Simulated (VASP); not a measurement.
# TiO2 (P4_2/mnm) in VASP: notebook

The runs below take TiO2 through single point, with LDA.

All numbers are computed with VASP 6.6.1; they aren't measurements. Logs are shortened: lines on timing, memory, paths and dates and some standing lists are left out, and cuts for length are marked.

**1. The cell of the first run**

The structure is tetragonal, space group P4_2/mnm (No. 136). The conventional cell has a = 4.429 Å, b = 4.429 Å, c = 3.078 Å, α = 90.00°, β = 90.00°, γ = 90.00°. Within 2.5 Å of Ti (site symmetry mmm) lie 6 O at 1.90 to 1.97 Å. Within 2.5 Å of O (site symmetry m2m) lie 3 Ti at 1.90 to 1.97 Å and 1 O at 2.46 Å.

**2. Single point, LDA (10.06 Å³/atom)**

Input file INCAR:

```
ALGO     = Normal         # electronic algorithm
EDIFF    = 1E-6           # SCF threshold, eV
ENCUT    = 520            # plane-wave cutoff, eV
ISIF     = 2              # what is computed and relaxed
ISMEAR   = 0              # smearing method
LASPH    = T              # aspherical terms in the spheres
LCHARG   = F              # write CHGCAR
LREAL    = F              # projectors in reciprocal space
LWAVE    = F              # write WAVECAR
NBANDS   = 33             # bands
NELM     = 80             # most SCF steps
PREC     = Accurate       # precision mode
SIGMA    = 0.05           # smearing width, eV
```

Input file KPOINTS:

```
k-points
0
Gamma
  8 8 10
```

Input file POSCAR:

```
TiO2
1.0
    4.4288718900      0.0000000000      0.0000000000
    0.0000000000      4.4288718900      0.0000000000
    0.0000000000      0.0000000000      3.0780659635
Ti O
2 4
Direct
    0.0000000000      0.0000000000      0.0000000000
    0.5000000000      0.5000000000      0.5000000000
    0.3039457556      0.3039457556      0.0000000000
    0.1960542444      0.8039457556      0.5000000000
    0.6960542444      0.6960542444      0.0000000000
    0.8039457556      0.1960542444      0.5000000000
```

Potentials or basis: VASP PAW LDA potentials, release 64 (Ti_sv, O).

Command:

```console
cat potpaw_LDA.64/Ti_sv/POTCAR potpaw_LDA.64/O/POTCAR > POTCAR
mpirun -np 1 vasp_std > vasp.out
```

OUTCAR:

```text
EDIFF = 1E-6
   ENCUT = 520
   ISIF = 2
   ISMEAR = 0
   LASPH = T
   LREAL = F
   NELM = 80
   PREC = Accurate

 ion  position               nearest neighbor table
   1  0.000  0.000  0.000-   3 1.90   5 1.90   4 1.97   6 1.97   4 1.97   6 1.97
   2  0.500  0.500  0.500-   4 1.90   6 1.90   5 1.97   3 1.97   3 1.97   5 1.97
   3  0.304  0.304  0.000-   1 1.90   2 1.97   2 1.97
   4  0.196  0.804  0.500-   2 1.90   1 1.97   1 1.97
   5  0.696  0.696  0.000-   1 1.90   2 1.97   2 1.97
   6  0.804  0.196  0.500-   2 1.90   1 1.97   1 1.97

  LATTYP: Found a simple tetragonal cell.
 ALAT       =     4.4288718900
 C/A-ratio  =     0.6950000000

  Lattice vectors:

 A1 = (   4.4288718900,   0.0000000000,   0.0000000000)
 A2 = (   0.0000000000,   4.4288718900,   0.0000000000)
 A3 = (   0.0000000000,   0.0000000000,   3.0780659635)

Analysis of symmetry for initial positions (statically):
=====================================================================
 Subroutine PRICEL returns:
 Original cell was already a primitive cell.

 Routine SETGRP: Setting up the symmetry group for a
 simple tetragonal supercell.

 Subroutine GETGRP returns: Found 16 space group operations
 (whereof  8 operations were pure point group operations)
 out of a pool of 16 trial point group operations.

The static configuration has the point symmetry D_2h.
 The point group associated with its full space group is D_4h.

Analysis of symmetry for dynamics (positions and initial velocities):
=====================================================================
 Subroutine PRICEL returns:
 Original cell was already a primitive cell.

 Routine SETGRP: Setting up the symmetry group for a
 simple tetragonal supercell.

 Subroutine GETGRP returns: Found 16 space group operations
 (whereof  8 operations were pure point group operations)
 out of a pool of 16 trial point group operations.

The dynamic configuration has the point symmetry D_2h.
 The point group associated with its full space group is D_4h.

 Subroutine INISYM returns: Found 16 space group operations
 (whereof  8 operations are pure point group operations),
 and found     1 'primitive' translations

----------------------------------------------------------------------------------------

                                     Primitive cell

  volume of cell :      60.3760

  direct lattice vectors                    reciprocal lattice vectors
     4.428871890  0.000000000  0.000000000     0.225791133  0.000000000  0.000000000
     0.000000000  4.428871890  0.000000000     0.000000000  0.225791133  0.000000000
     0.000000000  0.000000000  3.078065963     0.000000000  0.000000000  0.324879327

  length of vectors
     4.428871890  4.428871890  3.078065963     0.225791133  0.225791133  0.324879327

  position of ions in fractional coordinates (direct lattice)
     0.000000000  0.000000000  0.000000000
     0.500000000  0.500000000  0.500000000
     0.303945756  0.303945756  0.000000000
     0.196054244  0.803945756  0.500000000
     0.696054244  0.696054244  0.000000000
     0.803945756  0.196054244  0.500000000

  ion indices of the primitive-cell ions
   primitive index   ion index
                 1           1
                 2           2
                 3           3
                 4           4
                 5           5
                 6           6

----------------------------------------------------------------------------------------

 KPOINTS: k-points

Automatic generation of k-mesh.
 Grid dimensions read from file:
 generate k-points for:    8    8   10

 Generating k-lattice:

  Cartesian coordinates                     Fractional coordinates (reciprocal lattice)
     0.028223892  0.000000000  0.000000000     0.125000000  0.000000000  0.000000000
     0.000000000  0.028223892  0.000000000     0.000000000  0.125000000  0.000000000
     0.000000000  0.000000000  0.032487933     0.000000000  0.000000000  0.100000000

  Length of vectors
     0.028223892  0.028223892  0.032487933

  Shift w.r.t. Gamma in fractional coordinates (k-lattice)
     0.000000000  0.000000000  0.000000000

 Subroutine IBZKPT returns following result:
 ===========================================

 Found     90 irreducible k-points:

 Following reciprocal coordinates:
            Coordinates               Weight
  0.000000  0.000000  0.000000      1.000000
  0.125000  0.000000  0.000000      4.000000
  0.250000  0.000000  0.000000      4.000000
  0.375000  0.000000  0.000000      4.000000
  0.500000  0.000000  0.000000      2.000000
  0.125000  0.125000  0.000000      4.000000
[... 16 lines left out ...]
  0.375000  0.125000  0.100000     16.000000
  0.500000  0.125000  0.100000      8.000000
 [... further k-points ...]
   k-points           NKPTS =     90   k-points in BZ     NKDIM =     90   number of bands    NBANDS=     33
   number of dos      NEDOS =    301   number of ions     NIONS =      6
   total plane-waves  NPLWV =  31104
   dimension x,y,z NGX =    36 NGY =   36 NGZ =   24
   dimension x,y,z NGXF=    72 NGYF=   72 NGZF=   48
   ions per type =               2   4
   NGX,Y,Z   is equivalent  to a cutoff of  13.51, 13.51, 12.96 a.u.
   NGXF,Y,Z  is equivalent  to a cutoff of  27.03, 27.03, 25.92 a.u.
 SYSTEM =  unknown system
   PREC   = accura    normal or accurate (medium, high low for compatibility)
   ISTART =      0    job   : 0-new  1-cont  2-samecut
   ICHARG =      2    charge: 1-file 2-atom 10-const
   ISPIN  =      1    spin polarized calculation?
   LNONCOLLINEAR =      F non collinear calculations
   LSORBIT =      F    spin-orbit coupling
   LASPH  =      T    aspherical Exc in radial PAW
   ENCUT  =  520.0 eV  38.22 Ry    6.18 a.u.   8.23  8.23  5.72*2*pi/ulx,y,z
   NELM   =     80;   NELMIN=  2; NELMDL= -5     # of ELM steps
   EDIFF  = 0.1E-05   stopping-criterion for ELM
   LREAL  =      F    real-space projection
   EDIFFG = 0.1E-04   stopping-criterion for IOM
   NSW    =      0    number of steps for IOM
   IBRION =     -1    ionic relax: 0-MD 1-quasi-New 2-CG
   NFREE  =      0    steps in history (QN), initial steepest desc. (CG)
   ISIF   =      2    stress and relaxation
   ISYM   =      2    0-nonsym 1-usesym 2-fastsym
   POTIM  = 0.5000    time-step for ionic-motion
   TEBEG  =    0.0;   TEEND  =   0.0 temperature during run
   PSTRESS=    0.0 pullay stress
   NELECT =      48.0000    total number of electrons
   NUPDOWN=      -1.0000    fix difference up-down
   EMIN   =  10.00;   EMAX   =-10.00  energy-range for DOS
   EFERMI =   0.00;   METHOD = LEGACY
   ISMEAR =     0;   SIGMA  =   0.05  broadening in eV -4-tet -1-fermi 0-gaus
   EFERMI_NEDOS =   21; number of points for ismear=-14 and -15
   IALGO  =     38    algorithm
   IMIX   =      4    mixing-type and parameters
     AMIX     =   0.40;   BMIX     =  1.00
     AMIX_MAG =   1.60;   BMIX_MAG =  1.00
  volume/ion in A,a.u.               =      10.06        67.91
  Fermi-wavevector in a.u.,A,eV,Ry     =   1.516587  2.865933 31.293871  2.300035
  Thomas-Fermi vector in A             =   2.625956
   LORBIT       =      0    0 simple, 1 ext, 2 COOP (PROOUT), +10 PAW based schemes
   GGA     = CA    functional components
   LHFCALC =     F    Hartree Fock is set to
   AEXX    =    0.0000 exact exchange contribution
   IVDW    =     0    specifies the selected vdW correction
   LEPSILON=     F    determine dielectric tensor
   LRPA    =     F    only Hartree local field effects (RPA)
 non-spin polarized calculation
 Gauss-broadening in eV      SIGMA  =   0.05
  energy-cutoff  :      520.00
  volume of cell :       60.38
 maximum number of plane-waves:      1648
 NGX is ok and might be reduce to    36

 number of electron      48.0000003 magnetization

 Free energy of the ion-electron system (eV)
  ---------------------------------------------------
  ext. energy  EPLUGINS =         0.00000000
  ---------------------------------------------------
  free energy    TOTEN  =       -58.56562127 eV

  energy without entropy =      -58.56562127  energy(sigma->0) =      -58.56562127

 E-fermi :   5.2702     XC(G=0): -12.1930

 val. band max:        5.0535956207   @ k =   0.0000   0.0000   0.0000
 cond. band min:       6.8381769136   @ k =   0.0000   0.0000   0.0000
 fundamental gap:      1.7845812929
 Fermi energy:         5.2702370484

 k-point     1 :       0.0000    0.0000    0.0000
  band No.  band energies     occupation
      1     -51.1752      2.00000
      2     -51.1498      2.00000
      3     -27.9188      2.00000
      4     -27.9188      2.00000
      5     -27.7328      2.00000
      6     -27.7235      2.00000
[... 25 lines left out ...]
     32      11.6435      0.00000
     33      11.6436      0.00000

 k-point     2 :       0.1250    0.0000    0.0000
  band No.  band energies     occupation
      1     -51.1742      2.00000
      2     -51.1507      2.00000
      3     -27.9124      2.00000
      4     -27.9115      2.00000
      5     -27.7319      2.00000
      6     -27.7310      2.00000
[... 25 lines left out ...]
     32      11.5688      0.00000
     33      11.5887      0.00000

 k-point     3 :       0.2500    0.0000    0.0000
  band No.  band energies     occupation
      1     -51.1714      2.00000
      2     -51.1535      2.00000
      3     -27.8937      2.00000
      4     -27.8904      2.00000
      5     -27.7556      2.00000
      6     -27.7522      2.00000
[... 25 lines left out ...]
     32      11.3858      0.00000
     33      11.4427      0.00000

 k-point     4 :       0.3750    0.0000    0.0000
  band No.  band energies     occupation
      1     -51.1672      2.00000
      2     -51.1575      2.00000
      3     -27.8646      2.00000
      4     -27.8589      2.00000
      5     -27.7896      2.00000
      6     -27.7839      2.00000
[... 673 lines left out ...]
     32      10.9961      0.00000
     33      11.4013      0.00000

 k-point    23 :       0.3750    0.1250    0.1000
  band No.  band energies     occupation
      1     -51.1639      2.00000
      2     -51.1554      2.00000
      3     -27.8916      2.00000
      4     -27.8304      2.00000
      5     -27.8193      2.00000
      6     -27.7578      2.00000
[... 25 lines left out ...]
     32      10.9959      0.00000
     33      11.2624      0.00000

 k-point    24 :       0.5000    0.1250    0.1000
  band No.  band energies     occupation
      1     -51.1597      2.00000
      2     -51.1597      2.00000
      3     -27.8643      2.00000
      4     -27.8643      2.00000
      5     -27.7859      2.00000
      6     -27.7859      2.00000
[... 25 lines left out ...]
     32      10.9806      0.00000
     33      11.6160      0.00000

 [... further k-points ...]

------------------------ aborting loop because EDIFF is reached ----------------------------------------

  FORCE on cell =-STRESS in cart. coord.  units (eV):
  Direction    XX          YY          ZZ          XY          YZ          ZX
  --------------------------------------------------------------------------------------
  -------------------------------------------------------------------------------------
  Total        2.0366738      2.0366738     -5.7305267     -0.0000000      0.0000000      0.0000000
  in kB       54.0465414     54.0465414   -152.0690953     -0.0000000      0.0000000      0.0000000
  external PRESSURE =     -14.6586709 kB  Pullay stress =       0.0000000 kB

 VOLUME and BASIS-vectors are now :
 -----------------------------------------------------------------------------
  energy-cutoff  :      520.00
  volume of cell :       60.38
      direct lattice vectors                 reciprocal lattice vectors
     4.428871890  0.000000000  0.000000000     0.225791133  0.000000000  0.000000000
     0.000000000  4.428871890  0.000000000     0.000000000  0.225791133  0.000000000
     0.000000000  0.000000000  3.078065963     0.000000000  0.000000000  0.324879327

 POSITION                                       TOTAL-FORCE (eV/Angst)
 -----------------------------------------------------------------------------------
      0.00000      0.00000      0.00000        -0.000000     -0.000000     -0.000000
      2.21444      2.21444      1.53903        -0.000000     -0.000000     -0.000000
      1.34614      1.34614      0.00000         0.085611      0.085611     -0.000000
      0.86830      3.56057      1.53903        -0.085611      0.085611     -0.000000
      3.08274      3.08274      0.00000        -0.085611     -0.085611      0.000000
      3.56057      0.86830      1.53903         0.085611     -0.085611      0.000000
 -----------------------------------------------------------------------------------
    total drift:                                0.000000      0.000000      0.000000

  FREE ENERGIE OF THE ION-ELECTRON SYSTEM (eV)
  ---------------------------------------------------
  free  energy   TOTEN  =       -58.5656212706 eV

  energy  without entropy=      -58.5656212706  energy(sigma->0) =      -58.56562127
```

It took 3.4 min on 1 thread of Intel Xeon Platinum 8259CL at 2.50GHz (Skylake/Cascade Lake), shared host; peak memory 0.25 GiB.

What came out:

```yaml
Free_energy: -58.5656 eV
Pressure: -1.5 GPa
Largest_force: 0.121 eV/Å
Band_gap_on_the_k_mesh: 1.78 eV
```

Forces on the atoms (eV/Å):
```
Ti   0.000  0.000  0.000
Ti   0.000  0.000  0.000
O    0.086  0.086  0.000
O   -0.086  0.086  0.000
O   -0.086 -0.086  0.000
O    0.086 -0.086  0.000
```

Levels at points of the mesh, in eV from the valence-band top:
```csv
k point,band 20,band 21,band 22,band 23,band 24,band 25,band 26,band 27,band 28,band 29
"(0.00, 0.00, 0.00)",-2.46,-0.90,-0.38,-0.38,0.00,1.78,2.19,2.21,2.26,2.26
"(0.50, 0.00, 0.00)",-3.13,-2.14,-2.14,-0.78,-0.78,2.52,2.52,2.98,2.98,3.43
"(0.50, 0.50, 0.00)",-2.19,-1.66,-1.66,-0.96,-0.96,1.91,1.91,2.30,2.30,3.72
"(0.00, 0.00, 0.50)",-2.87,-2.42,-2.42,-1.38,-1.38,2.61,2.61,3.13,3.13,3.76
"(0.50, 0.00, 0.50)",-2.54,-2.11,-2.11,-1.09,-1.09,1.85,1.85,2.68,2.68,4.00
"(0.50, 0.50, 0.50)",-2.37,-1.45,-1.45,-0.60,-0.60,2.63,2.63,2.69,2.69,3.23
```

Caveat: the stress differs along the axes, from -15 to 5 GPa. A k mesh can miss the band edges.

[end of part 1 of 2]
